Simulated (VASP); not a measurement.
Wanted: the native input for a VASP 6.6.1 run.

```yaml
Task: single point
Functional: PBE
Potentials_or_basis: VASP PAW PBE potentials, release 64 (Mg, O)
Cutoff: 600 eV
k_mesh: 5 × 5 × 4
Occupations: gaussian, width 0.2 eV
Spin: no spin polarisation
Dipole_correction: no
Further_INCAR_settings: ALGO = Normal; EDIFF = 1e-06; NBANDS = 19
```

The structure of Mg2O lies in POSCAR:

```
Mg2O
1.0
    1.6930033357     -7.5477369644      0.0000000000
    1.6930033357      7.5477369644      0.0000000000
    0.0000000000      0.0000000000      3.7710170849
Mg O
4 2
Direct
    0.0000000000      0.0000000000      0.0000000000
    0.5000000000      0.5000000000      0.5000000000
    0.8350095385      0.1649904615      0.5000000000
    0.1649904615      0.8350095385      0.5000000000
    0.5874510470      0.4125489530      0.0000000000
    0.4125489530      0.5874510470      0.0000000000
```

The cell was built from a structure type or drawn by symmetry, and may not be a known phase.

These files were run (other wordings do the same):

INCAR

```
SYSTEM = Mg2O
ALGO = Normal
EDIFF = 1E-6
ENCUT = 600
GGA = PE
GGA_COMPAT = .False.
ISIF = 2
ISMEAR = 0
LASPH = .True.
LCHARG = .False.
LREAL = .False.
LWAVE = .False.
NBANDS = 19
NELM = 120
PREC = Accurate
SIGMA = 0.2
```

KPOINTS

```
k-points
0
Gamma
  5 5 4
  0 0 0
```

Potentials or basis: VASP PAW PBE potentials, release 64 (Mg, O).

Run with:

```bash
$ cat potpaw_PBE.64/Mg/POTCAR potpaw_PBE.64/O/POTCAR > POTCAR
$ mpirun -np 1 vasp_std > vasp.out
```

It gave:

The pressure is -0.4 GPa and the band gap on the k mesh is zero (bands 10 and 11 overlap by 0.78 eV).

Caveat: the k points lie up to 0.42 Å⁻¹ apart, too coarse for converged energies and pressures of a metal; semilocal functionals underestimate gaps, so a narrow gap can read as zero.

It took 41 s on 1 thread of Intel(R) Xeon(R) 6975P-C (Granite Rapids), with other jobs on the host, peak memory 0.35 GiB.
